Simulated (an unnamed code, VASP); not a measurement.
Re in VASP and in the unnamed code

Contents of INCAR:

```
SYSTEM = Re
ALGO = Normal ; EDIFF = 1E-7
ENCUT = 520 ; GGA = RP
ISIF = 2 ; ISMEAR = -1
LASPH = .True. ; LCHARG = .False.
LREAL = .False. ; LWAVE = .False.
NBANDS = 14 ; NELM = 60
PREC = Accurate ; SIGMA = 0.1
```

Contents of KPOINTS:

```
k-points
0
Gamma
  21 21 12
  0 0 0
```

The input POSCAR:

```
Re
1.0
    2.7863887264      0.0000000000      0.0000000000
   -1.3931943632      2.4130834219      0.0000000000
    0.0000000000      0.0000000000      4.4957098969
Re
2
Direct
    0.3333333333      0.6666666667      0.2500000000
    0.6666666667      0.3333333333      0.7500000000
```

Input for the unnamed code:

```yaml
crystal:
  lattice:
    - [2.7863887275, 0.0, 0.0]
    - [-1.3931943638, 2.4130834228, 0.0]
    - [0.0, 0.0, 4.4957098977]
  atoms:
    - { symbol: Re, position: [0.3333333333, 0.6666666667, 0.25] }
    - { symbol: Re, position: [0.6666666667, 0.3333333333, 0.75] }
hamiltonian:
  xc: rpbe
  pseudopotentials:
    kind: paw
    paw:
      Re: "pseudopotentials/Re.paw"
basis:
  ecutwfc: 420
  fft_grid_basis: typed
kpoints:
  mp_grid: { grid: [21, 21, 12], shift: [0, 0, 0] }
magnetization:
  spin_polarized: false
scf:
  occupations: { method: fermi_dirac, width: 0.1 }
output:
  stress: true
```

Alike in both runs: task single point; functional RPBE; k mesh 21 × 21 × 12; occupations fermi-dirac, width 0.1 eV; no spin polarisation.

|  | VASP | unnamed code |
| --- | --- | --- |
| version | VASP 6.6.1 | unnamed code |
| potentials or method | VASP PAW PBE potentials, release 64 (Re) | plane waves (420 eV) with PAW, scalar-relativistic |
| plane-wave cutoff (eV) | 520 | 420 |
| valence electrons in the cell | 14 | 30 |

|  | VASP | unnamed code | unnamed code less VASP |
| --- | --- | --- | --- |
| pressure (GPa) | -0.7 | 0.0 | +0.71 |
| traceless stress, the component that is largest in VASP (GPa) | -0.03 | 0.11 | +0.140 |

VASP's potentials were made for PBE, not for RPBE. VASP's potentials hold 14 valence electrons a cell and the unnamed code's 30, so a difference there can come from the potentials and not from the codes.

Spin-orbit coupling is off throughout.
